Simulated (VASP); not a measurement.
Input of a VASP 6.6.1 run:

Contents of INCAR:

```
SYSTEM = Y2Hf2F
PREC = Accurate ; ENCUT = 600
EDIFF = 1E-6 ; ISMEAR = 0
SIGMA = 0.2 ; LREAL = .FALSE.
LASPH = .TRUE. ; NELM = 120
ALGO = Normal ; ISIF = 2
LWAVE = .FALSE. ; LCHARG = .FALSE.
GGA = PE ; NBANDS = 32
GGA_COMPAT = .FALSE.
```

KPOINTS

```
Automatic mesh
0
G
  6 6 2
  0 0 0
```

POSCAR

```
Y2Hf2F
1.0
    3.4196558473      0.0000000000      0.0000000000
   -1.7098279236      2.9615088359      0.0000000000
    0.0000000000      0.0000000000     11.0097133147
Y Hf F
2 2 1
Direct
    0.3333333333      0.6666666667      0.1579296358
    0.6666666667      0.3333333333      0.8420703642
    0.6666666667      0.3333333333      0.3902170775
    0.3333333333      0.6666666667      0.6097829225
    0.0000000000      0.0000000000      0.0000000000
```

Potentials or basis: VASP PAW PBE potentials, release 64 (Y_sv, Hf_pv, F).

Command:

```console
$ cat potpaw_PBE.64/Y_sv/POTCAR potpaw_PBE.64/Hf_pv/POTCAR potpaw_PBE.64/F/POTCAR > POTCAR
$ mpirun -np 1 vasp_std > vasp.out
```

Task: What does it give for the band gap on the k mesh?

Result: Zero (an odd number of electrons rules out a gap without spin polarisation).

Task: What does it give for the largest force?

Result: 0.024 eV/Å.

Task: What does it give for the pressure?

Result: -0.3 GPa.

Forces on the atoms (eV/Å):
```
Y    0.000  0.000  0.024
Y    0.000  0.000 -0.024
Hf   0.000  0.000 -0.001
Hf   0.000  0.000  0.001
F    0.000  0.000  0.000
```

Caveat: spin-orbit coupling is left out, which moves the levels of the heavy elements.

The PBE single point behind this (5 atoms in its input) needed 2.4 min (wall time) on one MPI rank of Intel Xeon (Emerald Rapids). The host was shared with other jobs.
